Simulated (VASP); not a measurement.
Set up this calculation in VASP 6.6.1, as the native input.

```yaml
Task: single point
Functional: PBE
Potentials_or_basis: VASP PAW PBE potentials, release 64 (Eu, S)
Cutoff: 520 eV
k_mesh: 3 × 6 × 6
Occupations: fermi-dirac, width 0.1 eV
Spin: collinear spin, antiferromagnetic start
Starting_moments: "[7.0, -7.0, 0.0, 0.0] μB"
Dipole_correction: no
k_mesh_for_the_DOS: 5 × 9 × 9
Occupations_for_the_DOS: tetrahedron
Further_INCAR_settings: ALGO = Normal; EDIFF = 1e-06; ISYM = 0
```

The system is EuS.

```
Eu S
1.0
     0.00000    5.97909    5.97909
     2.98954    0.00000    2.98954
     2.98954    2.98954    0.00000
Eu S
2 2
Direct
  0.00000 0.00000 0.00000
  0.50000 0.00000 0.00000
  0.25000 0.50000 0.50000
  0.75000 0.50000 0.50000
```

The input as run:

POSCAR

```
EuS
1.0
    0.0000000000      5.9790885600      5.9790885600
    2.9895442800      0.0000000000      2.9895442800
    2.9895442800      2.9895442800      0.0000000000
Eu S
2 2
Direct
    0.0000000000      0.0000000000      0.0000000000
    0.5000000000      0.0000000000      0.0000000000
    0.2500000000      0.5000000000      0.5000000000
    0.7500000000      0.5000000000      0.5000000000
```

INCAR.step1

```
SYSTEM = EuS
  PREC = Accurate
  ENCUT = 520
  EDIFF = 1E-6
  ISMEAR = -1
  SIGMA = 0.1
  LREAL = .FALSE.
  LASPH = .TRUE.
  NELM = 200
  ALGO = Normal
  ISIF = 2
  LWAVE = .FALSE.
  LCHARG = .TRUE.
  ISPIN = 2
  MAGMOM = 7 -7 0 0
  LMAXMIX = 6
  GGA = PE
  ISYM = 0
  NBANDS = 35
  GGA_COMPAT = .FALSE.
  NEDOS = 2001
  LORBIT = 11
```

KPOINTS.step1

```
Automatic mesh
0
G
  3 6 6
  0 0 0
```

INCAR.step2

```
SYSTEM = EuS
  PREC = Accurate
  ENCUT = 520
  EDIFF = 1E-6
  ISMEAR = -5
  SIGMA = 0.1
  LREAL = .FALSE.
  LASPH = .TRUE.
  NELM = 200
  ALGO = Normal
  ISIF = 2
  LWAVE = .FALSE.
  LCHARG = .FALSE.
  ISPIN = 2
  MAGMOM = 7 -7 0 0
  LORBIT = 11
  LMAXMIX = 6
  GGA = PE
  NEDOS = 2001
  ICHARG = 11
  ISYM = 0
  GGA_COMPAT = .FALSE.
```

KPOINTS.step2

```
Automatic mesh
0
G
  5 9 9
  0 0 0
```

Potentials or basis: VASP PAW PBE potentials, release 64 (Eu, S).

Command:

```sh
$ cat potpaw_PBE.64/Eu/POTCAR potpaw_PBE.64/S/POTCAR > POTCAR
$ cp INCAR.step1 INCAR
$ cp KPOINTS.step1 KPOINTS
$ mpirun -np 1 vasp_std > vasp.out
$ cp INCAR.step2 INCAR
$ cp KPOINTS.step2 KPOINTS
$ mpirun -np 1 vasp_std > vasp.out
```

It gave:

The net moment is 0.00 μB per cell. The site moments are Eu +6.59, -6.59; S -0.00 μB. The valence electrons inside the program's atomic spheres are Eu 14.77; S 3.74.

Caveat: the antiferromagnetic order is the one typed at the start, and another may lie lower.

Run time: 52 min on 1 thread of Oxide Virtual Turin-like Processor (shared host), peak memory 0.95 GiB.
